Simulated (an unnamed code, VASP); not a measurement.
## Two plane-wave programs on FeSi2

```xyz
6
Lattice="0.0000 2.6900 5.0800 2.6900 0.0000 5.0800 2.6900 2.6900 0.0000" Properties=species:S:1:pos:R:3 pbc="T T T"
Fe    0.0000    0.0000    0.0000
Fe    2.6900    2.6900    5.0800
Si    1.3450    1.3450    1.2700
Si    4.0350    4.0350    6.3500
Si    1.3450    1.3450    3.8100
Si    4.0350    4.0350    8.8900
```

Alike in both runs: task single point; functional r2SCAN; k mesh 5 × 5 × 5; occupations gaussian, width 0.05 eV; collinear spin.

|  | VASP | unnamed code |
| --- | --- | --- |
| version | VASP 6.6.1 | unnamed code |
| potentials or method | VASP PAW PBE potentials, release 64 (Fe, Si) | PAW, plane waves, scalar-relativistic |
| plane-wave cutoff (eV) | 520 | 500 |
| valence electrons in the cell | 32 | 48 |

|  | VASP | unnamed code | unnamed code less VASP |
| --- | --- | --- | --- |
| pressure (GPa) | 8.6 | 8.2 | -0.40 |
| traceless stress, the component that is largest in VASP (GPa) | -1.47 | -1.29 | +0.171 |
| rms of the force components (eV/Å) | 1.411 | 1.398 | -0.0137 |
| net moment per atom (μB) | 0.11 | 0.11 | -0.001 |
| size of the moment on the site where the two differ most (μB) | 0.35 | 0.36 | +0.004 |

VASP's potentials were made for PBE, not for r2SCAN. Site moments also hang on the region over which each program counts them. Atom by atom the forces differ by 0.014 eV/Å (rms over components). VASP's potentials hold 32 valence electrons a cell and the unnamed code's 48, so a difference there can come from the potentials and not from the codes. The unnamed code's warnings: seeded moment not kept, stability check not made.
